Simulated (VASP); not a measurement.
# Fe2Ni (Fd-3m) in VASP: single point with r2SCAN

Aim: the single point of Fe2Ni with r2SCAN.

Everything below comes from runs of VASP 6.6.1. Logs are shortened: lines on timing, memory, paths and dates and some standing lists are left out, and cuts for length are marked.

## 1. The cell of the first run

Symmetry: Fd-3m, No. 227, cubic system. Conventional cell: a = 6.528 Å, b = 6.528 Å, c = 6.528 Å, α = 90.00°, β = 90.00°, γ = 90.00°. Within 3.1 Å of Fe (site symmetry -3m) lie 6 Fe at 2.31 Å and 6 Ni at 2.71 Å. Ni (site symmetry -43m) has 12 Fe at 2.71 Å and 4 Ni at 2.83 Å within 3.6 Å.

## 2. Single point, r2SCAN

The input, POSCAR:

```
Fe2Ni
1.0
    0.0000000000      3.2641430000      3.2641430000
    3.2641430000      0.0000000000      3.2641430000
    3.2641430000      3.2641430000      0.0000000000
Fe Ni
4 2
Direct
    0.1250000000      0.1250000000      0.6250000000
    0.1250000000      0.6250000000      0.1250000000
    0.6250000000      0.1250000000      0.1250000000
    0.1250000000      0.1250000000      0.1250000000
    0.7500000000      0.7500000000      0.7500000000
    0.5000000000      0.5000000000      0.5000000000
```

The input, INCAR.step1:

```
SYSTEM = Fe2Ni
ALGO = Normal
EDIFF = 1E-4
ENCUT = 520
GGA = PE
ISMEAR = 0
LASPH = .TRUE.
LCHARG = .FALSE.
LREAL = .FALSE.
LWAVE = .TRUE.
NBANDS = 35
NELM = 100
PREC = Accurate
SIGMA = 0.1
```

The input, INCAR.step2:

```
SYSTEM = Fe2Ni
ALGO = Normal
EDIFF = 1E-7
ENCUT = 520
ISIF = 2
ISMEAR = 0
ISTART = 1
LASPH = .TRUE.
LCHARG = .TRUE.
LELF = .TRUE.
LMIXTAU = .TRUE.
LREAL = .FALSE.
LVHAR = .TRUE.
LWAVE = .FALSE.
METAGGA = R2SCAN
NBANDS = 35
NELM = 100
PREC = Accurate
SIGMA = 0.1
```

The input, KPOINTS:

```
k-points
0
G
  10 10 10
  0 0 0
```

Potentials or basis: VASP PAW PBE potentials, release 64 (Fe, Ni).

The run is started by

```console
cat potpaw_PBE.64/Fe/POTCAR potpaw_PBE.64/Ni/POTCAR > POTCAR
cp INCAR.step1 INCAR
mpirun -np 1 vasp_std > vasp.out
cp INCAR.step2 INCAR
mpirun -np 1 vasp_std > vasp.out
```

OUTCAR:

```text
SYSTEM = Fe2Ni
   EDIFF = 1E-7
   ENCUT = 520
   ISIF = 2
   ISMEAR = 0
   ISTART = 1
   LASPH = .TRUE.
   LREAL = .FALSE.
   METAGGA = R2SCAN
   NELM = 100
   PREC = Accurate

 ion  position               nearest neighbor table
   1  0.125  0.125  0.625-   4 2.31   2 2.31   3 2.31   4 2.31   2 2.31   3 2.31   6 2.71   5 2.71
                             5 2.71   6 2.71   5 2.71   6 2.71
   2  0.125  0.625  0.125-   4 2.31   1 2.31   1 2.31   3 2.31   4 2.31   3 2.31   6 2.71   5 2.71
                             5 2.71   6 2.71   5 2.71   6 2.71
   3  0.625  0.125  0.125-   4 2.31   1 2.31   2 2.31   1 2.31   2 2.31   4 2.31   6 2.71   5 2.71
                             6 2.71   5 2.71   6 2.71   5 2.71
   4  0.125  0.125  0.125-   1 2.31   2 2.31   3 2.31   1 2.31   2 2.31   3 2.31   5 2.71   6 2.71
                             5 2.71   6 2.71   5 2.71   6 2.71
   5  0.750  0.750  0.750-   1 2.71   2 2.71   3 2.71   2 2.71   3 2.71   4 2.71   1 2.71   3 2.71
                             4 2.71   1 2.71   2 2.71   4 2.71   6 2.83   6 2.83   6 2.83   6 2.83
   6  0.500  0.500  0.500-   1 2.71   2 2.71   3 2.71   1 2.71   3 2.71   4 2.71   2 2.71   3 2.71
                             4 2.71   1 2.71   2 2.71   4 2.71   5 2.83   5 2.83   5 2.83   5 2.83

  LATTYP: Found a face centered cubic cell.
 ALAT       =     6.5282860000

  Lattice vectors:

 A1 = (   0.0000000000,   3.2641430000,   3.2641430000)
 A2 = (   3.2641430000,   0.0000000000,   3.2641430000)
 A3 = (   3.2641430000,   3.2641430000,   0.0000000000)

Analysis of symmetry for initial positions (statically):
=====================================================================
 Subroutine PRICEL returns:
 Original cell was already a primitive cell.

 Routine SETGRP: Setting up the symmetry group for a
 face centered cubic supercell.

 Subroutine GETGRP returns: Found 48 space group operations
 (whereof 24 operations were pure point group operations)
 out of a pool of 48 trial point group operations.

The static configuration has the point symmetry T_d .
 The point group associated with its full space group is O_h .

Analysis of symmetry for dynamics (positions and initial velocities):
=====================================================================
 Subroutine PRICEL returns:
 Original cell was already a primitive cell.

 Routine SETGRP: Setting up the symmetry group for a
 face centered cubic supercell.

 Subroutine GETGRP returns: Found 48 space group operations
 (whereof 24 operations were pure point group operations)
 out of a pool of 48 trial point group operations.

The dynamic configuration has the point symmetry T_d .
 The point group associated with its full space group is O_h .

 Subroutine INISYM returns: Found 48 space group operations
 (whereof 24 operations are pure point group operations),
 and found     1 'primitive' translations

----------------------------------------------------------------------------------------

                                     Primitive cell

  volume of cell :      69.5565

  direct lattice vectors                    reciprocal lattice vectors
     0.000000000  3.264143000  3.264143000    -0.153179564  0.153179564  0.153179564
     3.264143000  0.000000000  3.264143000     0.153179564 -0.153179564  0.153179564
     3.264143000  3.264143000  0.000000000     0.153179564  0.153179564 -0.153179564

  length of vectors
     4.616195300  4.616195300  4.616195300     0.265314787  0.265314787  0.265314787

  position of ions in fractional coordinates (direct lattice)
     0.125000000  0.125000000  0.625000000
     0.125000000  0.625000000  0.125000000
     0.625000000  0.125000000  0.125000000
     0.125000000  0.125000000  0.125000000
     0.750000000  0.750000000  0.750000000
     0.500000000  0.500000000  0.500000000

  ion indices of the primitive-cell ions
   primitive index   ion index
                 1           1
                 2           2
                 3           3
                 4           4
                 5           5
                 6           6

----------------------------------------------------------------------------------------

 KPOINTS: k-points

Automatic generation of k-mesh.
 Grid dimensions read from file:
 generate k-points for:   10   10   10

 Generating k-lattice:

  Cartesian coordinates                     Fractional coordinates (reciprocal lattice)
    -0.015317956  0.015317956  0.015317956     0.100000000  0.000000000  0.000000000
     0.015317956 -0.015317956  0.015317956     0.000000000  0.100000000  0.000000000
     0.015317956  0.015317956 -0.015317956     0.000000000  0.000000000  0.100000000

  Length of vectors
     0.026531479  0.026531479  0.026531479

  Shift w.r.t. Gamma in fractional coordinates (k-lattice)
     0.000000000  0.000000000  0.000000000

 Subroutine IBZKPT returns following result:
 ===========================================

 Found     47 irreducible k-points:

 Following reciprocal coordinates:
            Coordinates               Weight
  0.000000  0.000000  0.000000      1.000000
  0.100000  0.000000  0.000000      8.000000
  0.200000  0.000000  0.000000      8.000000
  0.300000  0.000000  0.000000      8.000000
  0.400000  0.000000  0.000000      8.000000
  0.500000  0.000000  0.000000      4.000000
[... 16 lines left out ...]
  0.300000  0.300000  0.000000      6.000000
  0.400000  0.300000  0.000000     24.000000
 [... further k-points ...]
   k-points           NKPTS =     47   k-points in BZ     NKDIM =     47   number of bands    NBANDS=     35
   number of dos      NEDOS =    301   number of ions     NIONS =      6
   total plane-waves  NPLWV =  46656
   dimension x,y,z NGX =    36 NGY =   36 NGZ =   36
   dimension x,y,z NGXF=    72 NGYF=   72 NGZF=   72
   ions per type =               4   2
   NGX,Y,Z   is equivalent  to a cutoff of  12.96, 12.96, 12.96 a.u.
   NGXF,Y,Z  is equivalent  to a cutoff of  25.93, 25.93, 25.93 a.u.
 SYSTEM =  Fe2Ni
   PREC   = accura    normal or accurate (medium, high low for compatibility)
   ISTART =      1    job   : 0-new  1-cont  2-samecut
   ICHARG =      0    charge: 1-file 2-atom 10-const
   ISPIN  =      1    spin polarized calculation?
   LNONCOLLINEAR =      F non collinear calculations
   LSORBIT =      F    spin-orbit coupling
   LASPH  =      T    aspherical Exc in radial PAW
   ENCUT  =  520.0 eV  38.22 Ry    6.18 a.u.   8.58  8.58  8.58*2*pi/ulx,y,z
   NELM   =    100;   NELMIN=  2; NELMDL=  0     # of ELM steps
   EDIFF  = 0.1E-06   stopping-criterion for ELM
   LREAL  =      F    real-space projection
   EDIFFG = 0.1E-05   stopping-criterion for IOM
   NSW    =      0    number of steps for IOM
   IBRION =     -1    ionic relax: 0-MD 1-quasi-New 2-CG
   NFREE  =      0    steps in history (QN), initial steepest desc. (CG)
   ISIF   =      2    stress and relaxation
   ISYM   =      2    0-nonsym 1-usesym 2-fastsym
   POTIM  = 0.5000    time-step for ionic-motion
   TEBEG  =    0.0;   TEEND  =   0.0 temperature during run
   PSTRESS=    0.0 pullay stress
   NELECT =      52.0000    total number of electrons
   NUPDOWN=      -1.0000    fix difference up-down
   EMIN   =  10.00;   EMAX   =-10.00  energy-range for DOS
   EFERMI =   0.00;   METHOD = LEGACY
   ISMEAR =     0;   SIGMA  =   0.10  broadening in eV -4-tet -1-fermi 0-gaus
   EFERMI_NEDOS =   21; number of points for ismear=-14 and -15
   IALGO  =     38    algorithm
   IMIX   =      4    mixing-type and parameters
     AMIX     =   0.40;   BMIX     =  1.00
     AMIX_MAG =   1.60;   BMIX_MAG =  1.00
  volume/ion in A,a.u.               =      11.59        78.23
  Fermi-wavevector in a.u.,A,eV,Ry     =   1.485811  2.807775 30.036670  2.207633
  Thomas-Fermi vector in A             =   2.599176
   LORBIT       =      0    0 simple, 1 ext, 2 COOP (PROOUT), +10 PAW based schemes
   METAGGA = R2SCAN    functional components
   LHFCALC =     F    Hartree Fock is set to
   AEXX    =    0.0000 exact exchange contribution
   IVDW    =     0    specifies the selected vdW correction
   LEPSILON=     F    determine dielectric tensor
   LRPA    =     F    only Hartree local field effects (RPA)
 non-spin polarized calculation
 Gauss-broadening in eV      SIGMA  =   0.10
  energy-cutoff  :      520.00
  volume of cell :       69.56
 maximum number of plane-waves:      1895
 NGX is ok and might be reduce to    36
   NGX = 17   NGY = 17   NGZ = 17

 number of electron      52.0000002 magnetization

 Free energy of the ion-electron system (eV)
  ---------------------------------------------------
  ext. energy  EPLUGINS =         0.00000000
  ---------------------------------------------------
  free energy    TOTEN  =       -75.65054352 eV

  energy without entropy =      -75.53185469  energy(sigma->0) =      -75.59119911

 E-fermi :   6.5014     XC(G=0): -14.0373

 val. band max:        6.5003293726   @ k =  -0.3000   0.4000   0.2000
 cond. band min:       6.5060865301   @ k =  -0.3000   0.4000   0.1000
 fundamental gap:      0.0057571576
 Fermi energy:         6.5013505291

 k-point     1 :       0.0000    0.0000    0.0000
  band No.  band energies     occupation
      1      -2.3463      2.00000
      2       0.8197      2.00000
      3       2.2249      2.00000
      4       2.2249      2.00000
      5       2.2249      2.00000
      6       3.0236      2.00000
[... 27 lines left out ...]
     34       9.7239      0.00000
     35       9.7239      0.00000

 k-point     2 :       0.1000    0.0000    0.0000
  band No.  band energies     occupation
      1      -2.2257      2.00000
      2       0.8794      2.00000
      3       2.2356      2.00000
      4       2.2598      2.00000
      5       2.2598      2.00000
      6       2.9361      2.00000
[... 27 lines left out ...]
     34       9.8742      0.00000
     35       9.8742      0.00000
[... 796 lines left out ...]
     34       9.1576      0.00000
     35       9.4172      0.00000

 k-point    24 :       0.4000    0.3000    0.0000
  band No.  band energies     occupation
      1      -0.4331      2.00000
      2       1.7107      2.00000
      3       2.0221      2.00000
      4       2.3843      2.00000
      5       2.8546      2.00000
      6       2.8759      2.00000
[... 27 lines left out ...]
     34       9.1470      0.00000
     35       9.4583      0.00000

 [... further k-points ...]

------------------------ aborting loop because EDIFF is reached ----------------------------------------

  FORCE on cell =-STRESS in cart. coord.  units (eV):
  Direction    XX          YY          ZZ          XY          YZ          ZX
  --------------------------------------------------------------------------------------
  -------------------------------------------------------------------------------------
  Total       -7.2676309     -7.2676309     -7.2676309      0.0000000      0.0000000      0.0000000
  in kB     -167.4040340   -167.4040340   -167.4040340      0.0000000      0.0000000      0.0000000
  external PRESSURE =    -167.4040340 kB  Pullay stress =       0.0000000 kB

 VOLUME and BASIS-vectors are now :
 -----------------------------------------------------------------------------
  energy-cutoff  :      520.00
  volume of cell :       69.56
      direct lattice vectors                 reciprocal lattice vectors
     0.000000000  3.264143000  3.264143000    -0.153179564  0.153179564  0.153179564
     3.264143000  0.000000000  3.264143000     0.153179564 -0.153179564  0.153179564
     3.264143000  3.264143000  0.000000000     0.153179564  0.153179564 -0.153179564

 POSITION                                       TOTAL-FORCE (eV/Angst)
 -----------------------------------------------------------------------------------
      2.44811      2.44811      0.81604         0.000000      0.000000     -0.000000
      2.44811      0.81604      2.44811         0.000000      0.000000     -0.000000
      0.81604      2.44811      2.44811         0.000000      0.000000     -0.000000
      0.81604      0.81604      0.81604         0.000000      0.000000     -0.000000
      4.89621      4.89621      4.89621        -0.000000     -0.000000     -0.000000
      3.26414      3.26414      3.26414         0.000000      0.000000      0.000000
 -----------------------------------------------------------------------------------
    total drift:                                0.000000      0.000000      0.000000

  FREE ENERGIE OF THE ION-ELECTRON SYSTEM (eV)
  ---------------------------------------------------
  free  energy   TOTEN  =       -75.6505435241 eV

  energy  without entropy=      -75.5318546918  energy(sigma->0) =      -75.59119911
```

Wall time 8.3 min (1 thread of Intel Xeon Platinum 8375C at 2.90GHz (Ice Lake), shared host); peak memory 0.28 GiB.

What came out:

| Item | Value |
| --- | --- |
| Free energy | -75.6505 eV |
| Pressure | -16.7 GPa |
| Band gap on the k mesh | zero (bands 26 and 27 overlap by 0.49 eV) |

Levels at points of the mesh, in eV from the Fermi level:
```csv
k point,band 23,band 24,band 25,band 26,band 27,band 28,band 29,band 30
"(0.00, 0.00, 0.00)",-0.01,0.24,0.24,0.24,0.45,0.45,1.45,1.45
"(0.50, 0.00, 0.00)",-0.73,-0.52,-0.06,-0.04,-0.04,0.11,0.11,0.40
"(0.50, 0.50, 0.00)",-0.54,-0.54,-0.47,-0.47,-0.23,-0.23,0.10,0.10
```

Caveat: the cell stands under tension; the PAW data sets were made with another functional, which shifts forces and pressure a little; the run has no spin polarisation.
